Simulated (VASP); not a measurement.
Si: relaxation of cell and atoms with PBE

Si:

```
Si
1.0
     0.00000    2.71500    2.71500
     2.71500    0.00000    2.71500
     2.71500    2.71500    0.00000
Si
2
Direct
  0.00000 0.00000 0.00000
  0.25000 0.25000 0.25000
```

```json
{
  "Program": "VASP 6.6.1",
  "Task": "relaxation of cell and atoms",
  "Functional": "PBE",
  "Potentials or basis": "VASP PAW PBE potentials, release 64 (Si)",
  "Cutoff": "600 eV",
  "k mesh": "15 × 15 × 15",
  "Occupations": "methfessel-paxton, width 0.05 eV",
  "Spin": "no spin polarisation",
  "Dipole correction": "no",
  "Further INCAR settings": "ALGO = Normal; EDIFF = 1e-06; IBRION = 2; EDIFFG = -0.02; NSW = 80; ISIF = 3"
}
```

```
Relaxed volume                        : 20.44 Å³/atom
Relaxed cell                          : a = 3.867 Å, b = 3.867 Å, c = 3.867 Å, α = 60.00°, β = 60.00°, γ = 60.00°
Space group after relaxing (to 0.1 Å) : Fd-3m (No. 227)
Energy gained by relaxing             : 2.6 meV/atom
Ionic steps                           : 3
Pressure after relaxing               : 0.0 GPa
Band gap on the k mesh                : 0.62 eV (least direct gap 2.56 eV)
```

The path:
```tsv
step	energy change (eV)	largest force (eV/Å)	pressure (GPa)	volume (Å³)
1	0.0000	0.0000	1.99	40.03
2	-0.0029	0.0000	-1.24	41.48
3	-0.0052	0.0000	0.01	40.89
```

Final structure:
```
CELL_PARAMETERS angstrom
0.00000 2.73430 2.73430
2.73430 0.00000 2.73430
2.73430 2.73430 0.00000
ATOMIC_POSITIONS crystal
Si 0.00000 0.00000 0.00000
Si 0.25000 0.25000 0.25000
```

Levels at points of the mesh, in eV from the valence-band top:
```csv
k point,band 1,band 2,band 3,band 4,band 5,band 6,band 7,band 8
"(0.00, 0.00, 0.00)",-11.82,0.00,0.00,0.00,2.56,2.56,2.56,3.13
```

Wall time 65 s on 1 thread of AMD EPYC 7R13 Processor (Zen 3), on a shared host, peak memory 0.16 GiB.

Caveat: an odd mesh through Γ misses points on the zone boundary, where band edges can lie.
